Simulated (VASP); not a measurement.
A run of VASP 6.6.1 is set up as follows.

INCAR

```
SYSTEM = SiO2
  PREC = Accurate
  ENCUT = 520
  EDIFF = 1E-7
  ISMEAR = 0
  SIGMA = 0.1
  LREAL = .FALSE.
  LASPH = .TRUE.
  NELM = 60
  ALGO = Normal
  ISIF = 2
  LWAVE = .FALSE.
  LCHARG = .FALSE.
  GGA = PE
  NBANDS = 44
```

Contents of KPOINTS:

```
regular mesh
0
G
  4 4 4
  0 0 0
```

Contents of POSCAR:

```
SiO2
1.0
    5.5039890226     -0.0923826069     -0.0263347047
   -0.0922508324      5.5088391909      0.0300330906
   -2.7330621148     -2.6786110450      5.6156136325
Si O
4 8
Direct
    1.0084002795      0.3530849862      0.2558413204
    0.0967737005      0.7525053741      0.7440550155
    0.6068021661      0.0339101320      0.7479991675
    0.2865646948      0.8591278423      0.2520241914
    0.9724758427      0.4730768275      0.4998969224
    0.7449323729      0.3004799901      0.0053579783
    0.0770184815      0.0619422355      0.2376697119
    0.2290632219      0.5831955569      0.2813050544
    0.8237220837      0.8384694981      0.7633376787
    0.3008466414      0.9479003591      0.7180832547
    0.2957182837      0.7398649947      0.9944598872
    0.5576822315      0.0564422035      0.4999698175
```

Potentials or basis: VASP PAW PBE potentials, release 64 (Si, O).

The run is started by

```sh
$ cat potpaw_PBE.64/Si/POTCAR potpaw_PBE.64/O/POTCAR > POTCAR
$ mpirun -np 1 vasp_std > vasp.out
```

(1) Estimate the pressure.

(2) Estimate the largest force.

## Answers

(1) 0.0 GPa.

(2) 0.030 eV/Å.

Time and hardware: the PBE single point behind this (12 atoms in its input) took 3.3 min of wall time on one MPI rank of AMD EPYC 9R45 (Zen 5). The host was shared with other jobs.
